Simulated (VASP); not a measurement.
Write the native input for VASP 6.6.1 that does the following.

- Task: single point
- Functional: r2SCAN
- Dispersion: rVV10
- Potentials or basis: VASP PAW PBE potentials, release 64 (B, P)
- Cutoff: 460 eV
- k mesh: 12 × 12 × 1
- Occupations: gaussian, width 0.04 eV
- Spin: no spin polarisation
- Dipole correction: yes
- Further INCAR settings: ALGO = Normal; EDIFF = 1e-06; NBANDS = 11

System: BP, a slab with vacuum.

```
B P
1.0
     3.13990    0.00000    0.00000
    -1.56995    2.71923    0.00000
     0.00000    0.00000   18.20000
B P
1 1
Direct
  0.33333 0.66667 0.61157
  0.66667 0.33333 0.61157
```

The input as run:

POSCAR

```
BP
1.0
    3.1398985199      0.0000000000      0.0000000000
   -1.5699492600      2.7192318836      0.0000000000
    0.0000000000      0.0000000000     18.2000000000
B P
1 1
Direct
    0.3333333333      0.6666666667      0.6115661792
    0.6666666667      0.3333333333      0.6115651508
```

INCAR.step1

```
PREC     = Accurate       # precision mode
ENCUT    = 460            # plane-wave cutoff, eV
ISMEAR   = 0              # smearing method
SIGMA    = 0.04           # smearing width, eV
LREAL    = F              # projectors in reciprocal space
LASPH    = T              # aspherical terms in the spheres
NELM     = 120            # most SCF steps
LDIPOL   = T            
IDIPOL   = 3            
DIPOL    = 0.5 0.5 0.612
NBANDS   = 11             # bands
GGA      = PE             # functional
ALGO     = Normal         # electronic algorithm
EDIFF    = 1E-5           # SCF threshold, eV
LWAVE    = T              # write WAVECAR
LCHARG   = F              # write CHGCAR
GGA_COMPAT= F            
NELMDL   = -8
```

INCAR.step2

```
PREC     = Accurate       # precision mode
ENCUT    = 460            # plane-wave cutoff, eV
EDIFF    = 1E-6           # SCF threshold, eV
ISMEAR   = 0              # smearing method
SIGMA    = 0.04           # smearing width, eV
LREAL    = F              # projectors in reciprocal space
LASPH    = T              # aspherical terms in the spheres
NELM     = 120            # most SCF steps
ALGO     = Normal         # electronic algorithm
ISIF     = 2              # what is computed and relaxed
LWAVE    = F              # write WAVECAR
LCHARG   = F              # write CHGCAR
LDIPOL   = T            
IDIPOL   = 3            
DIPOL    = 0.5 0.5 0.612
METAGGA  = R2SCAN         # meta-GGA
LMIXTAU  = T            
LUSE_VDW = T            
IVDW_NL  = 2            
BPARAM   = 11.95        
CPARAM   = 0.0093       
NBANDS   = 11             # bands
ISTART   = 1            
GGA_COMPAT= F
```

KPOINTS

```
Automatic mesh
0
Gamma
  12 12 1
```

Potentials or basis: VASP PAW PBE potentials, release 64 (B, P).

Launch:

```bash
$ cat potpaw_PBE.64/B/POTCAR potpaw_PBE.64/P/POTCAR > POTCAR
$ cp INCAR.step1 INCAR
$ mpirun -np 1 vasp_std > vasp.out
$ cp INCAR.step2 INCAR
$ mpirun -np 1 vasp_std > vasp.out
```

Results of the run:

```yaml
Band_gap_on_the_k_mesh: 1.02 eV
```

Wall time 5 min on 1 thread of Intel Xeon 8481C, on a shared host, peak memory 0.54 GiB.
